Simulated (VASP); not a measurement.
# NaTlTe2 (R3m) in VASP: notebook

NaTlTe2 is run at these levels: PBE, LDA; tasks: single point.

Program: VASP 6.6.1. These are calculated values, not measurements. Logs are shortened: lines on timing, memory, paths and dates and some standing lists are left out, and cuts for length are marked.

### Step 1. The cell of the first run

It takes space group R3m (No. 160, trigonal). The conventional cell has a = 4.857 Å, b = 4.857 Å, c = 24.745 Å, α = 90.00°, β = 90.00°, γ = 120.00°. Na (site symmetry 3m) has 4 Te at 2.97 to 3.25 Å within 3.9 Å. Tl (site symmetry 3m) has 4 Te at 2.77 to 3.06 Å within 3.7 Å. Te (site symmetry 3m) has 1 Tl at 2.77 Å and 3 Na at 2.97 Å within 3.7 Å. Te (site symmetry 3m) has 3 Tl at 3.06 Å and 1 Na at 3.25 Å within 4.0 Å.

### Step 2. Single point, PBE

INCAR reads:

```
PREC = Accurate ; ENCUT = 520
EDIFF = 1E-7 ; ISMEAR = -1
SIGMA = 0.02 ; LREAL = F
LASPH = T ; NELM = 100
ALGO = Normal ; ISIF = 2
LWAVE = F ; LCHARG = F
GGA = PE ; NBANDS = 24
```

KPOINTS reads:

```
Automatic mesh
0
Gamma
  6 6 6
```

POSCAR reads:

```
NaTlTe2
1.0
    2.4282941981      1.4019763089      8.2484404426
   -2.4282941981      1.4019763089      8.2484404426
    0.0000000000     -2.8039526178      8.2484404426
Na Tl Te
1 1 2
Direct
    1.0057213892      0.0057213892      0.0057213892
    0.4910256030      0.4910256030      0.4910256030
    0.3789563410      0.3789563410      0.3789563410
    0.8742966668      0.8742966668      0.8742966668
```

Potentials or basis: VASP PAW PBE potentials, release 64 (Na_pv, Tl_d, Te).

The run is started by

```bash
cat potpaw_PBE.64/Na_pv/POTCAR potpaw_PBE.64/Tl_d/POTCAR potpaw_PBE.64/Te/POTCAR > POTCAR
mpirun -np 1 vasp_std > vasp.out
```

OUTCAR:

```text
PREC = Accurate
   ENCUT = 520
   EDIFF = 1E-7
   ISMEAR = -1
   LREAL = F
   LASPH = T
   NELM = 100
   ISIF = 2
   GGA = PE

 ion  position               nearest neighbor table
   1  0.006  0.006  0.006-   3 2.97   3 2.97   3 2.97
   2  0.491  0.491  0.491-   3 2.77   4 3.06   4 3.06   4 3.06
   3  0.379  0.379  0.379-   2 2.77   1 2.97   1 2.97   1 2.97
   4  0.874  0.874  0.874-   2 3.06   2 3.06   2 3.06

  LATTYP: Found a trigonal (rhomboedric) cell.
 ALAT       =     8.7119986236
 COS(alpha) =     0.8446193250

  Lattice vectors:

 A1 = (   2.4282941981,   1.4019763089,   8.2484404426)
 A2 = (  -2.4282941981,   1.4019763089,   8.2484404426)
 A3 = (   0.0000000000,  -2.8039526178,   8.2484404426)

Analysis of symmetry for initial positions (statically):
=====================================================================
 Subroutine PRICEL returns:
 Original cell was already a primitive cell.

 Routine SETGRP: Setting up the symmetry group for a
 trigonal (rhombohedral) supercell.

 Subroutine GETGRP returns: Found  6 space group operations
 (whereof  6 operations were pure point group operations)
 out of a pool of 12 trial point group operations.

The static configuration has the point symmetry C_3v.

Analysis of symmetry for dynamics (positions and initial velocities):
=====================================================================
 Subroutine PRICEL returns:
 Original cell was already a primitive cell.

 Routine SETGRP: Setting up the symmetry group for a
 trigonal (rhombohedral) supercell.

 Subroutine GETGRP returns: Found  6 space group operations
 (whereof  6 operations were pure point group operations)
 out of a pool of 12 trial point group operations.

The dynamic configuration has the point symmetry C_3v.

 Subroutine INISYM returns: Found  6 space group operations
 (whereof  6 operations are pure point group operations),
 and found     1 'primitive' translations

----------------------------------------------------------------------------------------

                                     Primitive cell

  volume of cell :     168.4865

  direct lattice vectors                    reciprocal lattice vectors
     2.428294198  1.401976309  8.248440443     0.205905858  0.118879802  0.040411680
    -2.428294198  1.401976309  8.248440443    -0.205905858  0.118879802  0.040411680
     0.000000000 -2.803952618  8.248440443     0.000000000 -0.237759605  0.040411680

  length of vectors
     8.711998624  8.711998624  8.711998624     0.241169512  0.241169512  0.241169512

  position of ions in fractional coordinates (direct lattice)
     0.005721389  0.005721389  0.005721389
     0.491025603  0.491025603  0.491025603
     0.378956341  0.378956341  0.378956341
     0.874296667  0.874296667  0.874296667

  ion indices of the primitive-cell ions
   primitive index   ion index
                 1           1
                 2           2
                 3           3
                 4           4

----------------------------------------------------------------------------------------

 KPOINTS: Automatic mesh

Automatic generation of k-mesh.
 Grid dimensions read from file:
 generate k-points for:    6    6    6

 Generating k-lattice:

  Cartesian coordinates                     Fractional coordinates (reciprocal lattice)
     0.034317643  0.019813300  0.006735280     0.166666667  0.000000000  0.000000000
    -0.034317643  0.019813300  0.006735280     0.000000000  0.166666667  0.000000000
     0.000000000 -0.039626601  0.006735280     0.000000000  0.000000000  0.166666667

  Length of vectors
     0.040194919  0.040194919  0.040194919

  Shift w.r.t. Gamma in fractional coordinates (k-lattice)
     0.000000000  0.000000000  0.000000000

 Subroutine IBZKPT returns following result:
 ===========================================

 Found     32 irreducible k-points:

 Following reciprocal coordinates:
            Coordinates               Weight
  0.000000  0.000000  0.000000      1.000000
  0.166667 -0.000000  0.000000      6.000000
  0.333333  0.000000 -0.000000      6.000000
  0.500000  0.000000  0.000000      3.000000
  0.166667  0.166667  0.000000      6.000000
  0.333333  0.166667  0.000000     12.000000
[... 16 lines left out ...]
  0.500000  0.500000  0.166667      6.000000
 -0.333333  0.500000  0.166667     12.000000
 [... further k-points ...]
   k-points           NKPTS =     32   k-points in BZ     NKDIM =     32   number of bands    NBANDS=     24
   number of dos      NEDOS =    301   number of ions     NIONS =      4
   total plane-waves  NPLWV = 343000
   dimension x,y,z NGX =    70 NGY =   70 NGZ =   70
   dimension x,y,z NGXF=   140 NGYF=  140 NGZF=  140
   ions per type =               1   1   2
   NGX,Y,Z   is equivalent  to a cutoff of  13.36, 13.36, 13.36 a.u.
   NGXF,Y,Z  is equivalent  to a cutoff of  26.72, 26.72, 26.72 a.u.
 SYSTEM =  unknown system
   PREC   = accura    normal or accurate (medium, high low for compatibility)
   ISTART =      0    job   : 0-new  1-cont  2-samecut
   ICHARG =      2    charge: 1-file 2-atom 10-const
   ISPIN  =      1    spin polarized calculation?
   LNONCOLLINEAR =      F non collinear calculations
   LSORBIT =      F    spin-orbit coupling
   LASPH  =      T    aspherical Exc in radial PAW
   ENCUT  =  520.0 eV  38.22 Ry    6.18 a.u.  16.20 16.20 16.20*2*pi/ulx,y,z
   NELM   =    100;   NELMIN=  2; NELMDL= -5     # of ELM steps
   EDIFF  = 0.1E-06   stopping-criterion for ELM
   LREAL  =      F    real-space projection
   EDIFFG = 0.1E-05   stopping-criterion for IOM
   NSW    =      0    number of steps for IOM
   IBRION =     -1    ionic relax: 0-MD 1-quasi-New 2-CG
   NFREE  =      0    steps in history (QN), initial steepest desc. (CG)
   ISIF   =      2    stress and relaxation
   ISYM   =      2    0-nonsym 1-usesym 2-fastsym
   POTIM  = 0.5000    time-step for ionic-motion
   TEBEG  =    0.0;   TEEND  =   0.0 temperature during run
   PSTRESS=    0.0 pullay stress
   NELECT =      32.0000    total number of electrons
   NUPDOWN=      -1.0000    fix difference up-down
   EMIN   =  10.00;   EMAX   =-10.00  energy-range for DOS
   EFERMI =   0.00;   METHOD = LEGACY
   ISMEAR =    -1;   SIGMA  =   0.02  broadening in eV -4-tet -1-fermi 0-gaus
   EFERMI_NEDOS =   21; number of points for ismear=-14 and -15
   IALGO  =     38    algorithm
   IMIX   =      4    mixing-type and parameters
     AMIX     =   0.40;   BMIX     =  1.00
     AMIX_MAG =   1.60;   BMIX_MAG =  1.00
  volume/ion in A,a.u.               =      42.12       284.25
  Fermi-wavevector in a.u.,A,eV,Ry     =   0.941029  1.778287 12.048450  0.885536
  Thomas-Fermi vector in A             =   2.068500
   LORBIT       =      0    0 simple, 1 ext, 2 COOP (PROOUT), +10 PAW based schemes
   GGA     = PE    functional components
   LHFCALC =     F    Hartree Fock is set to
   AEXX    =    0.0000 exact exchange contribution
   IVDW    =     0    specifies the selected vdW correction
   LEPSILON=     F    determine dielectric tensor
   LRPA    =     F    only Hartree local field effects (RPA)
 non-spin polarized calculation
  energy-cutoff  :      520.00
  volume of cell :      168.49
 maximum number of plane-waves:      4560
 NGX is ok and might be reduce to    70
   NGX = 33   NGY = 33   NGZ = 33

 number of electron      32.0000003 magnetization

 Free energy of the ion-electron system (eV)
  ---------------------------------------------------
  ext. energy  EPLUGINS =         0.00000000
  ---------------------------------------------------
  free energy    TOTEN  =       -11.10475301 eV

  energy without entropy =      -11.10255734  energy(sigma->0) =      -11.10365517

 E-fermi :   1.7304     XC(G=0):  -7.3240

 val. band max:        1.7115482261   @ k =   0.3333   0.3333   0.3333
 cond. band min:       1.7328420538   @ k =   0.1667   0.1667   0.1667
 fundamental gap:      0.0212938276
 Fermi energy:         1.7304180558

 k-point     1 :       0.0000    0.0000    0.0000
  band No.  band energies     occupation
      1     -21.2924      2.00000
      2     -21.2839      2.00000
      3     -21.2839      2.00000
      4      -9.8629      2.00000
      5      -9.5845      2.00000
      6      -9.5845      2.00000
[... 16 lines left out ...]
     23       8.3778      0.00000
     24       8.3780      0.00000

 k-point     2 :       0.1667   -0.0000    0.0000
  band No.  band energies     occupation
      1     -21.2923      2.00000
      2     -21.2847      2.00000
      3     -21.2841      2.00000
      4      -9.8629      2.00000
      5      -9.6959      2.00000
      6      -9.5787      2.00000
[... 16 lines left out ...]
     23       8.3342      0.00000
     24       8.6614      0.00000

 k-point     3 :       0.3333    0.0000   -0.0000
  band No.  band energies     occupation
      1     -21.2921      2.00000
      2     -21.2863      2.00000
      3     -21.2844      2.00000
      4      -9.8814      2.00000
      5      -9.7847      2.00000
      6      -9.5697      2.00000
[... 16 lines left out ...]
     23       8.1271      0.00000
     24       8.5482      0.00000

 k-point     4 :       0.5000    0.0000    0.0000
  band No.  band energies     occupation
      1     -21.2920      2.00000
      2     -21.2871      2.00000
      3     -21.2845      2.00000
      4      -9.9034      2.00000
      5      -9.7981      2.00000
      6      -9.5665      2.00000
[... 16 lines left out ...]
     23       7.8642      0.00000
     24       9.0618      0.00000

 k-point     5 :       0.1667    0.1667    0.0000
  band No.  band energies     occupation
      1     -21.2923      2.00000
      2     -21.2847      2.00000
      3     -21.2841      2.00000
      4      -9.8632      2.00000
      5      -9.6957      2.00000
      6      -9.5787      2.00000
[... 451 lines left out ...]
 k-point    22 :      -0.1667    0.3333    0.1667
  band No.  band energies     occupation
      1     -21.2920      2.00000
      2     -21.2868      2.00000
      3     -21.2848      2.00000
      4      -9.8994      2.00000
      5      -9.7998      2.00000
      6      -9.5692      2.00000
[... 16 lines left out ...]
     23       8.3519      0.00000
     24       8.7825      0.00000

 k-point    23 :       0.5000    0.5000    0.1667
  band No.  band energies     occupation
      1     -21.2921      2.00000
      2     -21.2863      2.00000
      3     -21.2844      2.00000
      4      -9.8829      2.00000
      5      -9.7830      2.00000
      6      -9.5697      2.00000
[... 16 lines left out ...]
     23       8.6478      0.00000
     24       9.1965      0.00000

 k-point    24 :      -0.3333    0.5000    0.1667
  band No.  band energies     occupation
      1     -21.2920      2.00000
      2     -21.2868      2.00000
      3     -21.2848      2.00000
      4      -9.9002      2.00000
      5      -9.7988      2.00000
      6      -9.5692      2.00000
[... 16 lines left out ...]
     23       8.5485      0.00000
     24       9.0121      0.00000

 [... further k-points ...]

------------------------ aborting loop because EDIFF is reached ----------------------------------------

  FORCE on cell =-STRESS in cart. coord.  units (eV):
  Direction    XX          YY          ZZ          XY          YZ          ZX
  --------------------------------------------------------------------------------------
  -------------------------------------------------------------------------------------
  Total       -0.0186653     -0.0186653     -0.0169877      0.0000000      0.0000000      0.0000000
  in kB       -0.1774923     -0.1774923     -0.1615402      0.0000000      0.0000000      0.0000000
  external PRESSURE =      -0.1721750 kB  Pullay stress =       0.0000000 kB

 VOLUME and BASIS-vectors are now :
 -----------------------------------------------------------------------------
  energy-cutoff  :      520.00
  volume of cell :      168.49
      direct lattice vectors                 reciprocal lattice vectors
     2.428294198  1.401976309  8.248440443     0.205905858  0.118879802  0.040411680
    -2.428294198  1.401976309  8.248440443    -0.205905858  0.118879802  0.040411680
     0.000000000 -2.803952618  8.248440443     0.000000000 -0.237759605  0.040411680

 POSITION                                       TOTAL-FORCE (eV/Angst)
 -----------------------------------------------------------------------------------
      0.00000      0.00000      0.14158         0.000000      0.000000     -0.004592
      0.00000      0.00000     12.15059         0.000000     -0.000000     -0.006655
      0.00000      0.00000      9.37740         0.000000      0.000000      0.007320
      0.00000      0.00000     21.63475         0.000000     -0.000000      0.003926
 -----------------------------------------------------------------------------------
    total drift:                               -0.000000     -0.000000     -0.001496

  FREE ENERGIE OF THE ION-ELECTRON SYSTEM (eV)
  ---------------------------------------------------
  free  energy   TOTEN  =       -11.1047530142 eV

  energy  without entropy=      -11.1025573351  energy(sigma->0) =      -11.10365517
```

It took 9.3 min on 1 thread of Intel Xeon Platinum 8488C (Sapphire Rapids), shared host; peak memory 0.72 GiB.

Results:

* Free energy: -11.1048 eV
* Pressure: 0.0 GPa
* Largest force: 0.007 eV/Å
* Band gap on the k mesh: zero (bands 16 and 17 overlap by 0.04 eV)

Forces in eV/Å, atoms in the order of the input:
```
Na   0.000  0.000 -0.005
Tl   0.000  0.000 -0.007
Te   0.000  0.000  0.007
Te   0.000  0.000  0.004
```

Caveat: spin-orbit coupling is left out, which moves the levels of the heavy elements.

(Continued in part 2 of 2.)
